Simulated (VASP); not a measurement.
Set up this calculation in VASP 6.6.1, as the native input.

```
Task                   : single point
Functional             : PBEsol
Potentials or basis    : VASP PAW PBE potentials, release 64 (Al, Hf_pv, O)
Cutoff                 : 600 eV
k mesh                 : 2 × 4 × 4
Occupations            : gaussian, width 0.1 eV
Spin                   : no spin polarisation
Dipole correction      : no
Further INCAR settings : ALGO = Normal; EDIFF = 1e-06; NBANDS = 95
```

The structure of Hf6Al2O15 lies in POSCAR:

```
Hf6Al2O15
1.0
   10.3194423236      0.1245196416     -0.5908744667
    0.0596987983      4.9148004567      0.1290594300
   -0.2848650225      0.1297794470      5.1089598556
Al Hf O
2 6 15
Direct
    0.0096722198      0.2077106447      0.2502937316
    0.2543821647      0.3203616757      0.6742865547
    0.5147994184      0.2876571399      0.2329073694
    0.7307058420      0.2886608463      0.7785789056
    0.2526761323      0.7056300020      0.1535919577
    0.7660975922      0.7437160943      0.2782620085
    0.4718910738      0.7735309218      0.7023102257
    0.9773935882      0.7310279420      0.8016413498
    0.6802206807      0.0761900209      0.4164337183
    0.0895676453     -0.0450659491      1.0764441455
    0.5619267093      0.0886719959      0.8812329384
    0.3709031519      0.4669972598      0.4603192732
    0.8592023803      0.4894497781      0.5630446863
    0.3826616264      0.4929360650      0.9468002049
    0.8925771479      0.4432242780      1.0643602762
    0.1424316382      0.4981080838      0.8644778908
    0.6357639549      0.5567139018      1.0038135587
    0.1392002424      0.4089183461      0.3782679115
    0.6107333149      0.5631056576      0.4942414284
    0.4092567103      0.9522719058      0.3168952002
    0.9430589902      0.9643634208      0.4663530913
    0.2952482126      0.9699152482      0.7746720818
    0.8256932833      0.9445501207      0.9455042315
```

These files were run (other wordings do the same):

INCAR

```
SYSTEM = Hf6Al2O15
PREC = Accurate ; ENCUT = 600
EDIFF = 1E-6 ; ISMEAR = 0
SIGMA = 0.1 ; LREAL = .FALSE.
LASPH = .TRUE. ; NELM = 120
ALGO = Normal ; ISIF = 2
LWAVE = .FALSE. ; LCHARG = .FALSE.
GGA = PS ; NBANDS = 95
GGA_COMPAT = .FALSE.
```

KPOINTS

```
Automatic mesh
0
G
  2 4 4
  0 0 0
```

Potentials or basis: VASP PAW PBE potentials, release 64 (Al, Hf_pv, O).

The run is started by

```sh
$ cat potpaw_PBE.64/Al/POTCAR potpaw_PBE.64/Hf_pv/POTCAR potpaw_PBE.64/O/POTCAR > POTCAR
$ mpirun -np 1 vasp_std > vasp.out
```

It gave:

The pressure is -2.6 GPa and the largest force is 0.185 eV/Å. The band gap on the k mesh is 3.97 eV (least direct gap 4.24 eV).

Caveat: the PAW data sets were made with another functional, which shifts forces and pressure a little; spin-orbit coupling is left out, which moves the levels of the heavy elements.

Run time: 22 min on 1 thread of Oxide Virtual Turin-like Processor, with other jobs on the host, peak memory 0.63 GiB.
